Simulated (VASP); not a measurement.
Wanted: the native input for a VASP 6.6.1 run.

* Task: single point
* Functional: PBE
* Potentials or basis: VASP PAW PBE potentials, release 64 (Hg, Te)
* Cutoff: 500 eV
* k mesh: 12 × 12 × 12
* Occupations: gaussian, width 0.1 eV
* Spin: no spin polarisation
* Dipole correction: no
* Further INCAR settings: ALGO = Normal; EDIFF = 1e-06; NBANDS = 16

The structure of HgTe lies in POSCAR:

```
HgTe
1.0
    0.0000000000      3.2921927420      3.2921927420
    3.2921927420      0.0000000000      3.2921927420
    3.2921927420      3.2921927420      0.0000000000
Hg Te
1 1
Direct
    0.0000000000      0.0000000000      0.0000000000
    0.2500000000      0.2500000000      0.2500000000
```

These files were run (other wordings do the same):

INCAR

```
ALGO = Normal
EDIFF = 1E-6
ENCUT = 500
GGA = PE
GGA_COMPAT = F
ISIF = 2
ISMEAR = 0
LASPH = T
LCHARG = F
LREAL = F
LWAVE = F
NBANDS = 16
NELM = 120
PREC = Accurate
SIGMA = 0.1
```

KPOINTS

```
k-points
0
Gamma
  12 12 12
```

Potentials or basis: VASP PAW PBE potentials, release 64 (Hg, Te).

Command:

```console
$ cat potpaw_PBE.64/Hg/POTCAR potpaw_PBE.64/Te/POTCAR > POTCAR
$ mpirun -np 1 vasp_std > vasp.out
```

It gave:

The pressure is 1.2 GPa and the band gap on the k mesh is zero (filled and empty bands touch).

Caveat: semilocal functionals underestimate gaps, and a narrow one can read as zero; spin-orbit coupling is left out, which moves the levels of the heavy elements.

Wall time 57 s on 1 thread of Intel Xeon 8481C (shared host), peak memory 0.26 GiB.
